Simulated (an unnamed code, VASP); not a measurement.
**Two plane-wave programs on W**

```
W
1.0
    -1.55737    1.55737    1.51744
     1.55737   -1.55737    1.51744
     1.55737    1.55737   -1.51744
W
1
Direct
  0.00000 0.00000 0.00000
```

Change from the starting cell: strain -0.025 along x and y, -0.050 along z, atoms carried along.

Alike in both runs: task single point; functional PBEsol; k mesh 20 × 20 × 20; occupations gaussian, width 0.15 eV; no spin polarisation.

```csv
,VASP,unnamed code
version,VASP 6.6.1,unnamed code
potentials or method,"VASP PAW PBE potentials, release 64 (W_sv)","scalar-relativistic, plane waves, PAW"
plane-wave cutoff (eV),520,420
valence electrons in the cell,14,14
```

```tsv
	VASP	unnamed code	unnamed code less VASP
gap on the k mesh at the Fermi level (eV)	none	none	-
pressure (GPa)	24.7	23.6	-1.05
traceless stress, the component that is largest in VASP (GPa)	7.29	7.26	-0.026
```

VASP's potentials were made for PBE, not for PBEsol. A gap of «none» marks a metal or a gap that the smearing closes.

Spin-orbit coupling is off throughout.

Run times:

|  | VASP | unnamed code |
| --- | --- | --- |
| wall time | not given | 3.5 s |
| run on | 1 core | 1 thread |
| processor | Intel Xeon Platinum 8488C (Sapphire Rapids) | Intel Xeon Platinum 8488C (Sapphire Rapids) |
| launch command | `mpirun -np 1 vasp_std > vasp.out` | `dft run input.yaml --threads 1 --pin off --max-ram 2560MiB --backend cpu --events-out ev --progress --plain --runs-dir out` |

Each run was timed once on a shared host, so it is rough. A time includes anything else that the run computed. The unnamed code was a development build.
